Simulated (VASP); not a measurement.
# BN (Fmm2) in VASP: single point with LDA

Aim: the single point of BN with LDA.

Everything below comes from runs of VASP 6.6.1. Logs are shortened: lines on timing, memory, paths and dates and some standing lists are left out, and cuts for length are marked.

### 1 The cell of the first run

It takes space group Fmm2 (No. 42, orthorhombic). The conventional cell has a = 2.503 Å, b = 6.991 Å, c = 4.332 Å, α = 90.00°, β = 90.00°, γ = 90.00°. Within 1.9 Å of B (site symmetry mm2) lie 3 N at 1.44 Å. Within 1.9 Å of N (site symmetry mm2) lie 3 B at 1.44 Å.

### 2 Single point, LDA

INCAR

```
ALGO = Normal
EDIFF = 1E-6
ENCUT = 600
GGA_COMPAT = F
ISIF = 2
ISMEAR = 0
LASPH = T
LCHARG = T
LELF = T
LREAL = F
LVHAR = T
LWAVE = F
NBANDS = 11
NELM = 120
PREC = Accurate
SIGMA = 0.01
```

KPOINTS

```
k-points
0
Gamma
  6 6 6
```

POSCAR

```
BN
1.0
    0.0000000000      3.4953160000      2.1660910000
    1.2516320000      0.0000000000      2.1660910000
    1.2516320000      3.4953160000      0.0000000000
B N
1 1
Direct
    0.0000490000      0.0000490000      0.9999510000
    0.6666666667      0.6666666667      0.3333333333
```

Potentials or basis: VASP PAW LDA potentials, release 64 (B, N).

On the command line:

```
cat potpaw_LDA.64/B/POTCAR potpaw_LDA.64/N/POTCAR > POTCAR
mpirun -np 1 vasp_std > vasp.out
```

OUTCAR:

```text
EDIFF = 1E-6
   ENCUT = 600
   ISIF = 2
   ISMEAR = 0
   LASPH = T
   LREAL = F
   NELM = 120
   PREC = Accurate

 ion  position               nearest neighbor table
   1  0.000  0.000  1.000-   2 1.44   2 1.44   2 1.44
   2  0.667  0.667  0.333-   1 1.44   1 1.44   1 1.44

  LATTYP: Found a face centered orthorhombic cell.
 ALAT       =     2.5032640000
 B/A-ratio  =     1.7306133113
 C/A-ratio  =     2.7926067726

  Lattice vectors:

 A1 = (   0.0000000000,   3.4953160000,   2.1660910000)
 A2 = (  -1.2516320000,   3.4953160000,   0.0000000000)
 A3 = (  -1.2516320000,   0.0000000000,   2.1660910000)

Analysis of symmetry for initial positions (statically):
=====================================================================
 Subroutine PRICEL returns:
 Original cell was already a primitive cell.

 Routine SETGRP: Setting up the symmetry group for a
 face centered orthorhombic supercell.

 Subroutine GETGRP returns: Found  4 space group operations
 (whereof  4 operations were pure point group operations)
 out of a pool of  8 trial point group operations.

The static configuration has the point symmetry C_2v.

Analysis of symmetry for dynamics (positions and initial velocities):
=====================================================================
 Subroutine PRICEL returns:
 Original cell was already a primitive cell.

 Routine SETGRP: Setting up the symmetry group for a
 face centered orthorhombic supercell.

 Subroutine GETGRP returns: Found  4 space group operations
 (whereof  4 operations were pure point group operations)
 out of a pool of  8 trial point group operations.

The dynamic configuration has the point symmetry C_2v.

 Subroutine INISYM returns: Found  4 space group operations
 (whereof  4 operations are pure point group operations),
 and found     1 'primitive' translations

----------------------------------------------------------------------------------------

                                     Primitive cell

  volume of cell :      18.9526

  direct lattice vectors                    reciprocal lattice vectors
     0.000000000  3.495316000  2.166091000    -0.399478441  0.143048583  0.230830561
     1.251632000  0.000000000  2.166091000     0.399478441 -0.143048583  0.230830561
     1.251632000  3.495316000  0.000000000     0.399478441  0.143048583 -0.230830561

  length of vectors
     4.112077840  2.501705995  3.712656273     0.483041064  0.483041064  0.483041064

  position of ions in fractional coordinates (direct lattice)
     0.000049000  0.000049000  0.999951000
[... 88 lines left out ...]
   PSTRESS=    0.0 pullay stress
   NELECT =       8.0000    total number of electrons
   NUPDOWN=      -1.0000    fix difference up-down
   EMIN   =  10.00;   EMAX   =-10.00  energy-range for DOS
   EFERMI =   0.00;   METHOD = LEGACY
   ISMEAR =     0;   SIGMA  =   0.01  broadening in eV -4-tet -1-fermi 0-gaus
   EFERMI_NEDOS =   21; number of points for ismear=-14 and -15
   IALGO  =     38    algorithm
   IMIX   =      4    mixing-type and parameters
     AMIX     =   0.40;   BMIX     =  1.00
     AMIX_MAG =   1.60;   BMIX_MAG =  1.00
  volume/ion in A,a.u.               =       9.48        63.95
  Fermi-wavevector in a.u.,A,eV,Ry     =   1.228047  2.320672 20.518930  1.508099
  Thomas-Fermi vector in A             =   2.362987
   LORBIT       =      0    0 simple, 1 ext, 2 COOP (PROOUT), +10 PAW based schemes
   GGA     = CA    functional components
   LHFCALC =     F    Hartree Fock is set to
   AEXX    =    0.0000 exact exchange contribution
   IVDW    =     0    specifies the selected vdW correction
   LEPSILON=     F    determine dielectric tensor
   LRPA    =     F    only Hartree local field effects (RPA)
 non-spin polarized calculation
 Gauss-broadening in eV      SIGMA  =   0.01
  energy-cutoff  :      600.00
  volume of cell :       18.95
 maximum number of plane-waves:       650
 NGX is ok and might be reduce to    36
   NGX = 17   NGY =  9   NGZ = 15

 number of electron       8.0000000 magnetization

 Free energy of the ion-electron system (eV)
  ---------------------------------------------------
  ext. energy  EPLUGINS =         0.00000000
  ---------------------------------------------------
  free energy    TOTEN  =       -19.28143843 eV

  energy without entropy =      -19.28143843  energy(sigma->0) =      -19.28143843

 E-fermi :   1.8880     XC(G=0): -10.2061

 val. band max:        1.8466795604   @ k =   0.5000  -0.3333   0.1667
 cond. band min:       5.4868811233   @ k =   0.0000   0.5000   0.5000
 fundamental gap:      3.6402015629
 Fermi energy:         1.8880288613

 k-point     1 :       0.0000    0.0000    0.0000
  band No.  band energies     occupation
      1     -15.8138      2.00000
      2      -2.6681      2.00000
      3       0.4095      2.00000
      4       0.4183      2.00000
      5       6.3554      0.00000
      6      13.2344      0.00000
      7      13.2936      0.00000
      8      14.6437      0.00000
      9      16.3378      0.00000
     10      27.1615      0.00000
     11      28.1295      0.00000
[... 309 lines left out ...]
 k-point    24 :       0.5000    0.3333    0.1667
  band No.  band energies     occupation
      1     -13.7919      2.00000
      2      -5.1132      2.00000
      3      -1.8413      2.00000
      4      -0.5637      2.00000
      5       8.8855      0.00000
      6      10.7508      0.00000
      7      13.1154      0.00000
      8      18.1436      0.00000
      9      20.2516      0.00000
     10      22.2130      0.00000
     11      24.8875      0.00000

 [... further k-points ...]

------------------------ aborting loop because EDIFF is reached ----------------------------------------

  FORCE on cell =-STRESS in cart. coord.  units (eV):
  Direction    XX          YY          ZZ          XY          YZ          ZX
  --------------------------------------------------------------------------------------
  -------------------------------------------------------------------------------------
  Total       -0.6279800     -0.1569679     -0.6217741      0.0000000      0.0000000      0.0000000
  in kB      -53.0868025    -13.2694087    -52.5621848      0.0000000      0.0000000      0.0000000
  external PRESSURE =     -39.6394653 kB  Pullay stress =       0.0000000 kB

 VOLUME and BASIS-vectors are now :
 -----------------------------------------------------------------------------
  energy-cutoff  :      600.00
  volume of cell :       18.95
      direct lattice vectors                 reciprocal lattice vectors
     0.000000000  3.495316000  2.166091000    -0.399478441  0.143048583  0.230830561
     1.251632000  0.000000000  2.166091000     0.399478441 -0.143048583  0.230830561
     1.251632000  3.495316000  0.000000000     0.399478441  0.143048583 -0.230830561

 POSITION                                       TOTAL-FORCE (eV/Angst)
 -----------------------------------------------------------------------------------
      1.25163      3.49532      0.00021         0.000000      0.000000      0.012729
      1.25163      3.49532      2.88812         0.000000      0.000000     -0.012729
 -----------------------------------------------------------------------------------
    total drift:                                0.000002     -0.000002     -0.000035

  FREE ENERGIE OF THE ION-ELECTRON SYSTEM (eV)
  ---------------------------------------------------
  free  energy   TOTEN  =       -19.2814384340 eV

  energy  without entropy=      -19.2814384340  energy(sigma->0) =      -19.28143843
```

OSZICAR:

```text
N       E                     dE             d eps       ncg     rms          rms(c)
DAV:   1     0.139963902855E+02    0.13996E+02   -0.48866E+03  1028   0.759E+02
DAV:   2    -0.204752915556E+02   -0.34472E+02   -0.32556E+02  1207   0.157E+02
DAV:   3    -0.212999928788E+02   -0.82470E+00   -0.82317E+00  1238   0.215E+01
DAV:   4    -0.213024123312E+02   -0.24195E-02   -0.24194E-02  1138   0.144E+00
DAV:   5    -0.213024236897E+02   -0.11359E-04   -0.11358E-04  1241   0.805E-02    0.781E+00
DAV:   6    -0.195394448961E+02    0.17630E+01   -0.58582E+00  1069   0.132E+01    0.345E+00
DAV:   7    -0.193424639940E+02    0.19698E+00   -0.20247E-01  1183   0.329E+00    0.207E+00
DAV:   8    -0.192818326587E+02    0.60631E-01   -0.14982E-01  1162   0.228E+00    0.233E-01
DAV:   9    -0.192814322990E+02    0.40036E-03   -0.26062E-03  1111   0.417E-01    0.134E-01
DAV:  10    -0.192814355502E+02   -0.32512E-05   -0.20692E-04  1188   0.124E-01    0.207E-02
DAV:  11    -0.192814387962E+02   -0.32460E-05   -0.15308E-05  1171   0.253E-02    0.151E-02
DAV:  12    -0.192814384340E+02    0.36218E-06   -0.33971E-06  1141   0.116E-02
   1 F= -.19281438E+02 E0= -.19281438E+02  d E =-.196150E-11
```

stdout:

```text
POSCAR found type information on POSCAR B N
 POSCAR found :  2 types and       2 ions
 scaLAPACK will be used
 LDA part: xc-table for (Slater(with rela. corr.)+CA(PZ))
 , standard interpolation
 POSCAR, INCAR and KPOINTS ok, starting setup
 FFT: planning ... GRIDC
 FFT: planning ... GRID_SOFT
 FFT: planning ... GRID
 WAVECAR not read
 entering main loop
```

It took 35 s on 1 thread of AMD EPYC 7R13, shared host; peak memory 0.11 GiB.

What came out:

| Item | Value |
| --- | --- |
| Free energy | -19.2814 eV |
| Pressure | -4.0 GPa |
| Largest force | 0.013 eV/Å |
| Band gap on the k mesh | 3.64 eV, indirect (least direct gap 4.41 eV) |

Forces in eV/Å, atoms in the order of the input:
```
B    0.000  0.000  0.013
N    0.000  0.000 -0.013
```

Levels at points of the mesh, in eV from the valence-band top:
```
           k point  band 1  band 2  band 3  band 4  band 5  band 6  band 7  band 8
(0.00, 0.00, 0.00)  -17.66   -4.51   -1.44   -1.43    4.51   11.39   11.45   12.80
(0.50, 0.00, 0.00)  -14.44   -8.96   -4.24   -1.03    4.45    9.79   12.93   15.22
(0.50, 0.50, 0.00)  -14.48   -9.05   -4.23   -0.52    5.65    9.33   11.80   13.40
(0.50, 0.00, 0.50)  -17.45   -6.23   -1.45   -1.43    9.25   11.34   11.41   11.97
(0.00, 0.50, 0.50)  -14.38   -8.86   -4.27   -1.50    3.64    9.88   14.08   18.25
```

Caveat: the k points lie up to 0.51 Å⁻¹ apart. As with any semilocal functional, this LDA gap is likely too small.
